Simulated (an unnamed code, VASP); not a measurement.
**One calculation of Al2O3, two programs**

```
Al O
1.0
     4.35772    0.00000    0.00000
     0.00000    4.35772    0.00000
     0.00000    0.00000    3.66679
Al O
2 3
Direct
  0.00000 0.00000 0.50000
  0.50000 0.50000 0.00000
  0.00000 0.00000 0.00000
  0.00000 0.50000 0.47594
  0.50000 0.00000 0.52406
```

Alike in both runs: task relaxation of cell and atoms; functional PBE; k mesh 4 × 4 × 6; occupations gaussian, width 0.1 eV; no spin polarisation.

|  | VASP | unnamed code |
| --- | --- | --- |
| version | VASP 6.6.1 | unnamed code |
| potentials or method | VASP PAW PBE potentials, release 64 (Al, O_h) | scalar-relativistic, plane waves, PAW |
| plane-wave cutoff (eV) | 1340 | 420 |
| valence electrons in the cell | 24 | 24 |

|  | VASP | unnamed code | unnamed code less VASP |
| --- | --- | --- | --- |
| gap on the k mesh at the Fermi level, each at its own relaxed structure (eV) | 1.97 | 2.10 | +0.126 |
| relaxed volume (Å³/atom) | 9.45 | 9.80 | +0.346 |
| relaxed length of the cell vector where the two differ most in proportion (Å) | 5.842 | 6.252 | +0.4102 |

One of these differences is far larger than is usual between the two programs; its cause wasn't traced.

Noted on VASP's run: the volume moved by over 15 %.

Time and hardware:

- unnamed code: 182 s of wall time on 1 thread of an Intel Xeon at 2.5 GHz (Skylake/Cascade Lake), started by `dft run input.yaml --threads 1 --pin off --max-ram 2560MiB --backend cpu --events-out ev --progress --plain --runs-dir out`.

Each time is that of a single run on a shared host, so it is rough. The unnamed code's time covers its whole relaxation, of 33 steps. The unnamed code was a development build.
